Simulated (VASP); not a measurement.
Runs of VASP 6.6.1 on Mg. The structure is that of space group Fm-3m (No. 225), or close to it. The cells are those of the table. This isn't the form of Mg at room conditions, which is hcp.

| level | potentials or basis | cell | k mesh | cutoff (eV) | gap on the mesh (eV) | pressure (GPa) |
| --- | --- | --- | --- | --- | --- | --- |
| LDA | VASP PAW LDA potentials, release 64 (Mg) | a = 3.308 Å, angles 60.0°, 1 atom | 16 × 16 × 16 | 600 | none | -4.8 |
| PBE | VASP PAW PBE potentials, release 64 (Mg) | a = 3.204 Å, angles 61.3°, 1 atom | 15 × 15 × 15 | 600 | none | -1.2 |
| PBE | VASP PAW PBE potentials, release 64 (Mg) | a = 3.173 Å, angles 60.0°, 1 atom | 16 × 16 × 16 | 600 | none | 0.7 |
| PBE | VASP PAW PBE potentials, release 64 (Mg) | a = 3.080 Å, angles 60.0°, 1 atom | 16 × 16 × 16 | 600 | none | (b) |
| PBE | VASP PAW PBE potentials, release 64 (Mg) | a = 3.234 Å, angles 60.0°, 1 atom | 16 × 16 × 16 | 600 | none | -1.2 |
| PBE | VASP PAW PBE potentials, release 64 (Mg) | a = 3.225, b = 3.248 Å, angles 59.8, 60.5, 59.8°, 1 atom | 14 × 14 × 14 | 600 | none | -1.1 |
| PBE | VASP PAW PBE potentials, release 64 (Mg) | a = 3.123 Å, angles 60.0°, 1 atom | 16 × 16 × 16 | 600 | none | (a) |
| r2SCAN | VASP PAW PBE potentials, release 64 (Mg) | a = 3.062 Å, angles 60.0°, 1 atom | 16 × 16 × 16 | 660 | none | 5.2 |

Alike in all rows: task single point; no spin polarisation; smearing gaussian 0.1 eV.

Question: Estimate the missing entries.

Answer: (a) 2.8; (b) 4.8.

Caveats: the cell stands under pressure (at least some runs); the cell stands under tension (at least some runs); the PAW data sets were made with another functional, which shifts forces and pressure a little (at least some runs).

A gap of «none» marks levels without a gap at the run's occupations.

Wall-clock times: PBE single point (6 runs), 29 to 74 s each; LDA single point, 34 s; r2SCAN single point, 2.6 min. They ran on one MPI rank of Intel Xeon Platinum 8259CL (Skylake/Cascade Lake). Launch command: `mpirun -np 1 vasp_std > vasp.out`. The times give a sense of scale, and aren't a controlled comparison. The hosts were shared with other jobs.
